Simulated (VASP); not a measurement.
# GaN in VASP: single point with LDA

Aim: the single point of GaN with LDA.

Program: VASP 6.6.1. These are calculated values, not measurements. Logs are shortened: lines on timing, memory, paths and dates and some standing lists are left out, and cuts for length are marked.

## (1) The cell of the first run

The cell holds a slab with vacuum, 2 atoms: a = 3.187 Å, b = 3.187 Å, c = 22.580 Å, α = 90.00°, β = 90.00°, γ = 120.00°.

## (2) Single point, LDA

INCAR reads:

```
  ALGO = Normal
  DIPOL = 0.5 0.5 0.330
  EDIFF = 1E-6
  ENCUT = 520
  GGA = CA
  GGA_COMPAT = F
  IDIPOL = 3
  ISIF = 2
  ISMEAR = 0
  LASPH = T
  LCHARG = F
  LDIPOL = T
  LREAL = F
  LWAVE = F
  NBANDS = 16
  NELM = 120
  NELMDL = -8
  PREC = Accurate
  SIGMA = 0.04
```

KPOINTS reads:

```
k-points
0
Gamma
  12 12 1
```

POSCAR reads:

```
GaN
1.0
    3.1865670820      0.0000000000      0.0000000000
   -1.5932835410      2.7596480439      0.0000000000
    0.0000000000      0.0000000000     22.5800000000
Ga N
1 1
Direct
    0.3333333333      0.6666666667      0.3298616334
    0.6666666667      0.3333333333      0.3296799097
```

Potentials or basis: VASP PAW LDA potentials, release 64 (Ga_d, N).

Run with:

```
cat potpaw_LDA.64/Ga_d/POTCAR potpaw_LDA.64/N/POTCAR > POTCAR
mpirun -np 1 vasp_std > vasp.out
```

OUTCAR:

```text
EDIFF = 1E-6
   ENCUT = 520
   GGA = CA
   ISIF = 2
   ISMEAR = 0
   LASPH = T
   LREAL = F
   NELM = 120
   NELMDL = -8
   PREC = Accurate

 ion  position               nearest neighbor table
   1  0.333  0.667  0.330-   2 1.84   2 1.84   2 1.84
   2  0.667  0.333  0.330-   1 1.84   1 1.84   1 1.84

  LATTYP: Found a hexagonal cell.
 ALAT       =     3.1865670820
 C/A-ratio  =     7.0859954989

  Lattice vectors:

 A1 = (   3.1865670820,   0.0000000000,   0.0000000000)
 A2 = (  -1.5932835410,   2.7596480439,   0.0000000000)
 A3 = (   0.0000000000,   0.0000000000,  22.5800000000)

Analysis of symmetry for initial positions (statically):
=====================================================================
 Subroutine PRICEL returns:
 Original cell was already a primitive cell.

 Routine SETGRP: Setting up the symmetry group for a
 hexagonal supercell.

 Subroutine GETGRP returns: Found  6 space group operations
 (whereof  6 operations were pure point group operations)
 out of a pool of 24 trial point group operations.

The static configuration has the point symmetry C_3v.

Analysis of symmetry for dynamics (positions and initial velocities):
=====================================================================
 Subroutine PRICEL returns:
 Original cell was already a primitive cell.

 Routine SETGRP: Setting up the symmetry group for a
 hexagonal supercell.

 Subroutine GETGRP returns: Found  6 space group operations
 (whereof  6 operations were pure point group operations)
 out of a pool of 24 trial point group operations.

The dynamic configuration has the point symmetry C_3v.

 Subroutine INISYM returns: Found  6 space group operations
 (whereof  6 operations are pure point group operations),
 and found     1 'primitive' translations

----------------------------------------------------------------------------------------

                                     Primitive cell

  volume of cell :     198.5641

  direct lattice vectors                    reciprocal lattice vectors
     3.186567082  0.000000000  0.000000000     0.313817338  0.181182525  0.000000000
    -1.593283541  2.759648044  0.000000000     0.000000000  0.362365049  0.000000000
     0.000000000  0.000000000 22.580000000     0.000000000  0.000000000  0.044286980

  length of vectors
     3.186567082  3.186567082 22.580000000     0.362365049  0.362365049  0.044286980

  position of ions in fractional coordinates (direct lattice)
     0.333333333  0.666666667  0.329861633
     0.666666667  0.333333333  0.329679910

  ion indices of the primitive-cell ions
   primitive index   ion index
[... 68 lines left out ...]
   EDIFF  = 0.1E-05   stopping-criterion for ELM
   LREAL  =      F    real-space projection
[... 7 lines left out ...]
   TEBEG  =    0.0;   TEEND  =   0.0 temperature during run
   PSTRESS=    0.0 pullay stress
   NELECT =      18.0000    total number of electrons
   NUPDOWN=      -1.0000    fix difference up-down
   EMIN   =  10.00;   EMAX   =-10.00  energy-range for DOS
   EFERMI =   0.00;   METHOD = LEGACY
   ISMEAR =     0;   SIGMA  =   0.04  broadening in eV -4-tet -1-fermi 0-gaus
   EFERMI_NEDOS =   21; number of points for ismear=-14 and -15
   IALGO  =     38    algorithm
   IMIX   =      4    mixing-type and parameters
     AMIX     =   0.40;   BMIX     =  1.00
     AMIX_MAG =   1.60;   BMIX_MAG =  1.00
  volume/ion in A,a.u.               =      99.28       669.99
  Fermi-wavevector in a.u.,A,eV,Ry     =   0.735414  1.389732  7.358497  0.540834
  Thomas-Fermi vector in A             =   1.828605
   LORBIT       =      0    0 simple, 1 ext, 2 COOP (PROOUT), +10 PAW based schemes
   GGA     = CA    functional components
   LHFCALC =     F    Hartree Fock is set to
   AEXX    =    0.0000 exact exchange contribution
   IVDW    =     0    specifies the selected vdW correction
   LEPSILON=     F    determine dielectric tensor
   LRPA    =     F    only Hartree local field effects (RPA)
 non-spin polarized calculation
 Gauss-broadening in eV      SIGMA  =   0.04
  energy-cutoff  :      520.00
  volume of cell :      198.56
 maximum number of plane-waves:      5385
 NGX is ok and might be reduce to    24
   NGX = 11   NGY = 11   NGZ = 83

 number of electron      17.9999999 magnetization

 dipolmoment           0.000000      0.000000     -0.001210 electrons x Angstroem

 Free energy of the ion-electron system (eV)
  ---------------------------------------------------
  ext. energy  EPLUGINS =         0.00000000
  ---------------------------------------------------
  free energy    TOTEN  =       -12.93592757 eV

  energy without entropy =      -12.93592757  energy(sigma->0) =      -12.93592757

 E-fermi :  -4.2294     XC(G=0):  -2.0212

 val. band max:       -4.4521306612   @ k =   0.3333   0.3333   0.0000
 cond. band min:      -2.1632616392   @ k =   0.0000   0.0000   0.0000
 fundamental gap:      2.2888690220
 Fermi energy:        -4.2293734698

 k-point     1 :       0.0000    0.0000    0.0000
  band No.  band energies     occupation
      1     -19.7468      2.00000
      2     -17.9396      2.00000
      3     -17.9396      2.00000
      4     -17.6520      2.00000
      5     -17.6520      2.00000
      6     -16.9064      2.00000
[... 338 lines left out ...]
      3     -17.7629      2.00000
      4     -17.7086      2.00000
      5     -17.6203      2.00000
      6     -15.2354      2.00000
[... 8 lines left out ...]
     15       7.0260      0.00000
     16       7.4818      0.00000

------------------------ aborting loop because EDIFF is reached ----------------------------------------

 vacuum level on the upper side and lower side of the slab       (xc-potential included)        -0.020         0.004

  FORCE on cell =-STRESS in cart. coord.  units (eV):
  Direction    XX          YY          ZZ          XY          YZ          ZX
  --------------------------------------------------------------------------------------
  -------------------------------------------------------------------------------------
  Total       -0.9655161     -0.9655161     -0.0127049     -0.0000000      0.0000000      0.0000000
  in kB       -7.7905728     -7.7905728     -0.1025137     -0.0000000      0.0000000      0.0000000
  external PRESSURE =      -5.2278865 kB  Pullay stress =       0.0000000 kB

 VOLUME and BASIS-vectors are now :
 -----------------------------------------------------------------------------
  energy-cutoff  :      520.00
  volume of cell :      198.56
      direct lattice vectors                 reciprocal lattice vectors
     3.186567082  0.000000000  0.000000000     0.313817338  0.181182525  0.000000000
    -1.593283541  2.759648044  0.000000000     0.000000000  0.362365049  0.000000000
     0.000000000  0.000000000 22.580000000     0.000000000  0.000000000  0.044286980

 POSITION                                       TOTAL-FORCE (eV/Angst)
 -----------------------------------------------------------------------------------
     -0.00000      1.83977      7.44828        -0.000000     -0.000000     -0.017631
      1.59328      0.91988      7.44417         0.000000      0.000000      0.017631
 -----------------------------------------------------------------------------------
    total drift:                                0.000006     -0.000004      0.000821

  FREE ENERGIE OF THE ION-ELECTRON SYSTEM (eV)
  ---------------------------------------------------
  free  energy   TOTEN  =       -12.9359275655 eV

  energy  without entropy=      -12.9359275655  energy(sigma->0) =      -12.93592757

 vacuum level on the upper side and lower side of the slab         1.171         1.196
```

stdout:

```text
POSCAR found type information on POSCAR GaN
 POSCAR found :  2 types and       2 ions
 scaLAPACK will be used
 LDA part: xc-table for (Slater(with rela. corr.)+CA(PZ))
 , standard interpolation
 POSCAR, INCAR and KPOINTS ok, starting setup
 FFT: planning ... GRIDC
 FFT: planning ... GRID_SOFT
 FFT: planning ... GRID
 WAVECAR not read
 entering main loop
```

Wall time 79 s (1 thread of Intel Xeon Platinum 8488C (Sapphire Rapids), shared host); peak memory 0.25 GiB.

What came out:

| Property | Result |
| --- | --- |
| Free energy | -12.9359 eV |
| Largest force | 0.018 eV/Å |
| Band gap on the k mesh | 2.29 eV (least direct gap 2.58 eV) |

Forces on the atoms (eV/Å):
```
Ga   0.000  0.000 -0.018
N    0.000  0.000  0.018
```
